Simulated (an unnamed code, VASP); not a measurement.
ZnF2 in VASP and in the unnamed code

```
CELL_PARAMETERS angstrom
4.70480 0.00000 0.00000
0.00000 4.70480 0.00000
0.00000 0.00000 3.13380
ATOMIC_POSITIONS crystal
Zn 0.50000 0.50000 0.50000
Zn 0.00000 0.00000 0.00000
F 0.80240 0.19760 0.50000
F 0.69760 0.69760 0.00000
F 0.19760 0.80240 0.50000
F 0.30240 0.30240 0.00000
```

Alike in both runs: task single point; functional PBEsol; k mesh 6 × 6 × 9; occupations fermi-dirac, width 0.05 eV; no spin polarisation.

|  | VASP | unnamed code |
| --- | --- | --- |
| version | VASP 6.6.1 | unnamed code |
| potentials or method | VASP PAW PBE potentials, release 64 (Zn, F), cutoff 600 eV | all-electron LAPW, scalar-relativistic |

```tsv
	VASP	unnamed code	unnamed code less VASP
gap on the k mesh at the Fermi level (eV)	3.32	3.43	+0.104
least direct gap on the mesh (eV)	3.32	3.43	+0.104
pressure (GPa)	0.8	0.1	-0.65
traceless stress, the component that is largest in VASP (GPa)	-0.08	-0.27	-0.195
rms of the force components (eV/Å)	0.029	0.034	+0.0047
```

VASP's potentials were made for PBE, not for PBEsol. Atom by atom the forces differ by 0.005 eV/Å (rms over components). The unnamed code ran all-electron here, and VASP with PAW potentials.

Time and hardware:

- unnamed code: 25 s of wall time on 4 threads of an Intel Xeon Platinum 8375C (Ice Lake), started by `dft run input.yaml --threads 4 --pin off --max-ram 12288MiB --backend cpu --events-out ev --progress --plain --runs-dir out`.

Each time is that of a single run on a shared host, so it is rough. A time includes anything else that the run computed. The unnamed code was a development build. These times show the scale of the cost.
